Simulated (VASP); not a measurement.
# H10SO4 in VASP: single point with r2SCAN

Aim: the single point of H10SO4 with r2SCAN.

Everything below comes from runs of VASP 6.6.1. Logs are shortened: lines on timing, memory, paths and dates and some standing lists are left out, and cuts for length are marked.

## 1. The cell of the first run

The cell holds a disordered packing, 15 atoms: a = 5.451 Å, b = 5.451 Å, c = 5.451 Å, α = 90.00°, β = 90.00°, γ = 90.00°.

## 2. Single point, r2SCAN

Input file POSCAR:

```
H10SO4
1.0
    5.4513620000      0.0000000000      0.0000000000
    0.0000000000      5.4513620000      0.0000000000
    0.0000000000      0.0000000000      5.4513620000
O H S
4 10 1
Direct
    0.8662761347      0.9655301445      0.6193193759
    0.7598717631      0.5236722453      0.8378989674
    0.3856600633      0.2171798441      0.6811510290
    1.1022844393      1.0994869456      0.0871688563
    0.7078147113      1.0475818213      0.6190433918
    0.8311820473      0.8018233673      0.6844396257
    0.6138658828      0.4434539193      0.7705825040
    0.7259874038      0.5367502773      1.0122995874
    0.2429833189      0.2199716470      0.5758859609
    0.3175768925      0.1583877077      0.8365608719
    1.0531559470      0.9945313939      0.2219176375
    0.9860689762      1.0688333579     -0.0456116627
    0.4806247040      0.8496591561      0.1910417862
    0.3111576749      0.5393423548      0.2030267064
    0.4762312410      0.6568143178      0.3439601624
```

Input file INCAR.step1:

```
  ALGO = Normal
  EDIFF = 1E-5
  ENCUT = 1100
  GGA = PE
  GGA_COMPAT = False
  ISMEAR = -1
  LASPH = True
  LCHARG = False
  LREAL = Auto
  LWAVE = True
  NBANDS = 33
  NELM = 120
  PREC = Accurate
  SIGMA = 0.02
```

Input file INCAR.step2:

```
  ALGO = Normal
  EDIFF = 1E-6
  ENCUT = 1100
  GGA_COMPAT = False
  ISIF = 2
  ISMEAR = -1
  ISTART = 1
  LASPH = True
  LCHARG = False
  LMIXTAU = True
  LREAL = Auto
  LWAVE = False
  METAGGA = R2SCAN
  NBANDS = 33
  NELM = 120
  PREC = Accurate
  SIGMA = 0.02
```

Input file KPOINTS:

```
k-points
0
Gamma
  1 1 1
```

Potentials or basis: VASP PAW PBE potentials, release 64 (O_h, H_h, S).

Started as:

```console
cat potpaw_PBE.64/O_h/POTCAR potpaw_PBE.64/H_h/POTCAR potpaw_PBE.64/S/POTCAR > POTCAR
cp INCAR.step1 INCAR
mpirun -np 1 vasp_gam > vasp.out
cp INCAR.step2 INCAR
mpirun -np 1 vasp_gam > vasp.out
```

OUTCAR:

```text
EDIFF = 1E-6
   ENCUT = 1100
   ISIF = 2
   ISMEAR = -1
   ISTART = 1
   LASPH = True
   LREAL = Auto
   METAGGA = R2SCAN
   NELM = 120
   PREC = Accurate

 ion  position               nearest neighbor table
   1  0.866  0.966  0.619-   5 0.97   6 0.98
   2  0.760  0.524  0.838-   8 0.97   7 0.98
   3  0.386  0.217  0.681-   9 0.97  10 0.98
   4  0.102  0.099  0.087-  11 0.97  12 0.98
   5  0.708  0.048  0.619-   1 0.97
   6  0.831  0.802  0.684-   1 0.98
   7  0.614  0.443  0.771-   2 0.98
   8  0.726  0.537  0.012-   2 0.97
   9  0.243  0.220  0.576-   3 0.97
  10  0.318  0.158  0.837-   3 0.98
  11  0.053  0.995  0.222-   4 0.97
  12  0.986  0.069  0.954-   4 0.98
  13  0.481  0.850  0.191-  15 1.34
  14  0.311  0.539  0.203-  15 1.35
  15  0.476  0.657  0.344-  13 1.34  14 1.35

  LATTYP: Found a simple cubic cell.
 ALAT       =     5.4513620000

  Lattice vectors:

 A1 = (   5.4513620000,   0.0000000000,   0.0000000000)
 A2 = (   0.0000000000,   5.4513620000,   0.0000000000)
 A3 = (   0.0000000000,   0.0000000000,   5.4513620000)

Analysis of symmetry for initial positions (statically):
=====================================================================
 Subroutine PRICEL returns:
 Original cell was already a primitive cell.

 Routine SETGRP: Setting up the symmetry group for a
 simple cubic supercell.

 Subroutine GETGRP returns: Found  1 space group operations
 (whereof  1 operations were pure point group operations)
 out of a pool of 48 trial point group operations.

The static configuration has the point symmetry C_1 .

Analysis of symmetry for dynamics (positions and initial velocities):
=====================================================================
 Subroutine PRICEL returns:
 Original cell was already a primitive cell.

 Routine SETGRP: Setting up the symmetry group for a
 simple cubic supercell.

 Subroutine GETGRP returns: Found  1 space group operations
 (whereof  1 operations were pure point group operations)
 out of a pool of 48 trial point group operations.

The dynamic configuration has the point symmetry C_1 .

 Subroutine INISYM returns: Found  1 space group operations
 (whereof  1 operations are pure point group operations),
 and found     1 'primitive' translations

----------------------------------------------------------------------------------------

                                     Primitive cell

  volume of cell :     162.0000

  direct lattice vectors                    reciprocal lattice vectors
     5.451362000  0.000000000  0.000000000     0.183440395  0.000000000  0.000000000
     0.000000000  5.451362000  0.000000000     0.000000000  0.183440395  0.000000000
     0.000000000  0.000000000  5.451362000     0.000000000  0.000000000  0.183440395

  length of vectors
     5.451362000  5.451362000  5.451362000     0.183440395  0.183440395  0.183440395

  position of ions in fractional coordinates (direct lattice)
     0.866276135  0.965530145  0.619319376
     0.759871763  0.523672245  0.837898967
     0.385660063  0.217179844  0.681151029
     0.102284439  0.099486946  0.087168856
     0.707814711  0.047581821  0.619043392
     0.831182047  0.801823367  0.684439626
     0.613865883  0.443453919  0.770582504
     0.725987404  0.536750277  0.012299587
     0.242983319  0.219971647  0.575885961
     0.317576892  0.158387708  0.836560872
     0.053155947  0.994531394  0.221917637
     0.986068976  0.068833358  0.954388337
     0.480624704  0.849659156  0.191041786
     0.311157675  0.539342355  0.203026706
     0.476231241  0.656814318  0.343960162

  ion indices of the primitive-cell ions
   primitive index   ion index
                 1           1
                 2           2
                 3           3
                 4           4
                 5           5
                 6           6
                 7           7
                 8           8
                 9           9
                10          10
                11          11
                12          12
                13          13
                14          14
                15          15

----------------------------------------------------------------------------------------

 KPOINTS: k-points

Automatic generation of k-mesh.
 Grid dimensions read from file:
 generate k-points for:    1    1    1

 Generating k-lattice:

  Cartesian coordinates                     Fractional coordinates (reciprocal lattice)
     0.183440395  0.000000000  0.000000000     1.000000000  0.000000000  0.000000000
     0.000000000  0.183440395  0.000000000     0.000000000  1.000000000  0.000000000
     0.000000000  0.000000000  0.183440395     0.000000000  0.000000000  1.000000000

  Length of vectors
     0.183440395  0.183440395  0.183440395

  Shift w.r.t. Gamma in fractional coordinates (k-lattice)
     0.000000000  0.000000000  0.000000000

 Subroutine IBZKPT returns following result:
 ===========================================

 Found      1 irreducible k-points:

 Following reciprocal coordinates:
            Coordinates               Weight
  0.000000  0.000000  0.000000      1.000000
   k-points           NKPTS =      1   k-points in BZ     NKDIM =      1   number of bands    NBANDS=     33
   number of dos      NEDOS =    301   number of ions     NIONS =     15
   total plane-waves  NPLWV = 216000
   dimension x,y,z NGX =    60 NGY =   60 NGZ =   60
   dimension x,y,z NGXF=   120 NGYF=  120 NGZF=  120
   ions per type =               4  10   1
   NGX,Y,Z   is equivalent  to a cutoff of  18.30, 18.30, 18.30 a.u.
   NGXF,Y,Z  is equivalent  to a cutoff of  36.60, 36.60, 36.60 a.u.
 SYSTEM =  unknown system
   PREC   = accura    normal or accurate (medium, high low for compatibility)
   ISTART =      1    job   : 0-new  1-cont  2-samecut
   ICHARG =      0    charge: 1-file 2-atom 10-const
   ISPIN  =      1    spin polarized calculation?
   LNONCOLLINEAR =      F non collinear calculations
   LSORBIT =      F    spin-orbit coupling
   LASPH  =      T    aspherical Exc in radial PAW
   ENCUT  = 1100.0 eV  80.85 Ry    8.99 a.u.  14.74 14.74 14.74*2*pi/ulx,y,z
   NELM   =    120;   NELMIN=  2; NELMDL=  0     # of ELM steps
   EDIFF  = 0.1E-05   stopping-criterion for ELM
   LREAL  =      T    real-space projection
   EDIFFG = 0.1E-04   stopping-criterion for IOM
   NSW    =      0    number of steps for IOM
   IBRION =     -1    ionic relax: 0-MD 1-quasi-New 2-CG
   NFREE  =      0    steps in history (QN), initial steepest desc. (CG)
   ISIF   =      2    stress and relaxation
   ISYM   =      2    0-nonsym 1-usesym 2-fastsym
   POTIM  = 0.5000    time-step for ionic-motion
   TEBEG  =    0.0;   TEEND  =   0.0 temperature during run
   PSTRESS=    0.0 pullay stress
   NELECT =      40.0000    total number of electrons
   NUPDOWN=      -1.0000    fix difference up-down
   EMIN   =  10.00;   EMAX   =-10.00  energy-range for DOS
   EFERMI =   0.00;   METHOD = LEGACY
   ISMEAR =    -1;   SIGMA  =   0.02  broadening in eV -4-tet -1-fermi 0-gaus
   EFERMI_NEDOS =   21; number of points for ismear=-14 and -15
   IALGO  =     38    algorithm
   IMIX   =      4    mixing-type and parameters
     AMIX     =   0.40;   BMIX     =  1.00
     AMIX_MAG =   1.60;   BMIX_MAG =  1.00
  volume/ion in A,a.u.               =      10.80        72.88
  Fermi-wavevector in a.u.,A,eV,Ry     =   1.027046  1.940835 14.351739  1.054823
  Thomas-Fermi vector in A             =   2.160970
   LORBIT       =      0    0 simple, 1 ext, 2 COOP (PROOUT), +10 PAW based schemes
   METAGGA = R2SCAN    functional components
   LHFCALC =     F    Hartree Fock is set to
   AEXX    =    0.0000 exact exchange contribution
   IVDW    =     0    specifies the selected vdW correction
   LEPSILON=     F    determine dielectric tensor
   LRPA    =     F    only Hartree local field effects (RPA)
 non-spin polarized calculation
  energy-cutoff  :     1100.00
  volume of cell :      162.00
 maximum number of plane-waves:      6699
 NGX is ok and might be reduce to    60
   NGX = 29   NGY = 29   NGZ = 29

 number of electron      40.0000002 magnetization

 Free energy of the ion-electron system (eV)
  ---------------------------------------------------
  ext. energy  EPLUGINS =         0.00000000
  ---------------------------------------------------
  free energy    TOTEN  =       -78.47395962 eV

  energy without entropy =      -78.47395962  energy(sigma->0) =      -78.47395962

 E-fermi :  -2.2057     XC(G=0):  -7.2797

 val. band max:       -2.7835090772   @ k =   0.0000   0.0000   0.0000
 cond. band min:       2.0350531847   @ k =   0.0000   0.0000   0.0000
 fundamental gap:      4.8185622618
 Fermi energy:        -2.2057007997

 k-point     1 :       0.0000    0.0000    0.0000
  band No.  band energies     occupation
      1     -23.3281      2.00000
      2     -22.8146      2.00000
      3     -22.6126      2.00000
      4     -22.2807      2.00000
      5     -15.5188      2.00000
      6     -10.3232      2.00000
[... 24 lines left out ...]
     31       9.2220      0.00000
     32       9.7341      0.00000
 [bands above 32 left out]

------------------------ aborting loop because EDIFF is reached ----------------------------------------

  FORCE on cell =-STRESS in cart. coord.  units (eV):
  Direction    XX          YY          ZZ          XY          YZ          ZX
  --------------------------------------------------------------------------------------
  -------------------------------------------------------------------------------------
  Total        0.1576683      0.7716815     -0.8097229     -0.0565863     -0.0945713      0.0942182
  in kB        1.5593370      7.6319159     -8.0081455     -0.5596378     -0.9353088      0.9318159
  external PRESSURE =       0.3943692 kB  Pullay stress =       0.0000000 kB

 VOLUME and BASIS-vectors are now :
 -----------------------------------------------------------------------------
  energy-cutoff  :     1100.00
  volume of cell :      162.00
      direct lattice vectors                 reciprocal lattice vectors
     5.451362000  0.000000000  0.000000000     0.183440395  0.000000000  0.000000000
     0.000000000  5.451362000  0.000000000     0.000000000  0.183440395  0.000000000
     0.000000000  0.000000000  5.451362000     0.000000000  0.000000000  0.183440395

 POSITION                                       TOTAL-FORCE (eV/Angst)
 -----------------------------------------------------------------------------------
      4.72238      5.26345      3.37613        -0.092777      0.133858     -0.055254
      4.14234      2.85473      4.56769        -0.203303     -0.064295     -0.061388
      2.10237      1.18393      3.71320        -0.151526     -0.057005      0.069793
      0.55759      0.54234      0.47519        -0.016377     -0.136617      0.090096
      3.85855      0.25939      3.37463         0.094359     -0.074744     -0.038034
      4.53107      4.37103      3.73113         0.017685     -0.093685      0.034473
      3.34641      2.41743      4.20072         0.184972      0.107145      0.074533
      3.95762      2.92602      0.06705         0.008241     -0.002568      0.019410
      1.32459      1.19915      3.13936         0.146285     -0.025776      0.080955
      1.73123      0.86343      4.56040         0.057385      0.051001     -0.101615
      0.28977      5.42155      1.20975         0.018772      0.107505     -0.076607
      5.37542      0.37524      5.20272         0.030280      0.032420      0.016320
      2.62006      4.63180      1.04144        -0.037691     -0.107839      0.102343
      1.69623      2.94015      1.10677         0.057465      0.049541      0.064154
      2.59611      3.58053      1.87505        -0.113771      0.081060     -0.219181
 -----------------------------------------------------------------------------------
    total drift:                               -0.003705      0.002849     -0.012707

  FREE ENERGIE OF THE ION-ELECTRON SYSTEM (eV)
  ---------------------------------------------------
  free  energy   TOTEN  =       -78.4739596182 eV

  energy  without entropy=      -78.4739596182  energy(sigma->0) =      -78.47395962
```

It took 2 min on 1 thread of Intel Xeon Platinum 8259CL at 2.50GHz (Skylake/Cascade Lake), shared host; peak memory 0.51 GiB.

Results:

- Free energy: -78.4740 eV
- Pressure: 0.0 GPa
- Largest force: 0.260 eV/Å

Forces in eV/Å, atoms in the order of the input:
```
O   -0.093  0.134 -0.055
O   -0.203 -0.064 -0.061
O   -0.152 -0.057  0.070
O   -0.016 -0.137  0.090
H    0.094 -0.075 -0.038
H    0.018 -0.094  0.034
H    0.185  0.107  0.075
H    0.008 -0.003  0.019
H    0.146 -0.026  0.081
H    0.057  0.051 -0.102
H    0.019  0.108 -0.077
H    0.030  0.032  0.016
H   -0.038 -0.108  0.102
H    0.057  0.050  0.064
S   -0.114  0.081 -0.219
```

Stress tensor (GPa, compression positive):
```
 0.16 -0.06  0.09
-0.06  0.76 -0.09
 0.09 -0.09 -0.80
```

Levels at points of the mesh, in eV from the Fermi level:
| k point | band 18 | band 19 | band 20 | band 21 | band 22 | band 23 |
| --- | --- | --- | --- | --- | --- | --- |
| (0.00, 0.00, 0.00) | -1.56 | -1.38 | -0.58 | 4.24 | 5.90 | 7.64 |

Caveat: the k points lie up to 1.15 Å⁻¹ apart, too coarse for converged energies, forces and pressures; the PAW data sets were made with another functional, which shifts forces and pressure a little.
